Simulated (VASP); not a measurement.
Set up this calculation in VASP 6.6.1, as the native input.

```yaml
Task: single point
Functional: RPBE
Potentials_or_basis: VASP PAW PBE potentials, release 64 (K_sv)
Cutoff: 500 eV
k_mesh: 6 × 6 × 6
Occupations: gaussian, width 0.1 eV
Spin: no spin polarisation
Dipole_correction: no
Further_INCAR_settings: ALGO = Normal; EDIFF = 1e-06; NBANDS = 10
```

The structure of K lies in POSCAR:

```
K
1.0
   -2.6180000000      2.6180000000      2.6180000000
    2.6180000000     -2.6180000000      2.6180000000
    2.6180000000      2.6180000000     -2.6180000000
K
1
Direct
    0.0000000000      0.0000000000      0.0000000000
```

These files were run (other wordings do the same):

INCAR

```
PREC = Accurate
ENCUT = 500
EDIFF = 1E-6
ISMEAR = 0
SIGMA = 0.1
LREAL = False
LASPH = True
NELM = 120
ALGO = Normal
ISIF = 2
LWAVE = False
LCHARG = True
GGA = RP
LELF = True
LVHAR = True
NBANDS = 10
GGA_COMPAT = False
```

KPOINTS

```
regular mesh
0
Gamma
  6 6 6
```

Potentials or basis: VASP PAW PBE potentials, release 64 (K_sv).

Run with:

```console
$ cat potpaw_PBE.64/K_sv/POTCAR > POTCAR
$ mpirun -np 1 vasp_std > vasp.out
```

Results of the run:

The pressure is 0.5 GPa. The band gap on the k mesh is zero (an odd number of electrons rules out a gap without spin polarisation).

Caveat: the PAW data sets were made with another functional, which shifts forces and pressure a little.

Run time: 9.7 s on 1 thread of AMD EPYC 7R13 Processor (Zen 3) (shared host), peak memory 0.17 GiB.
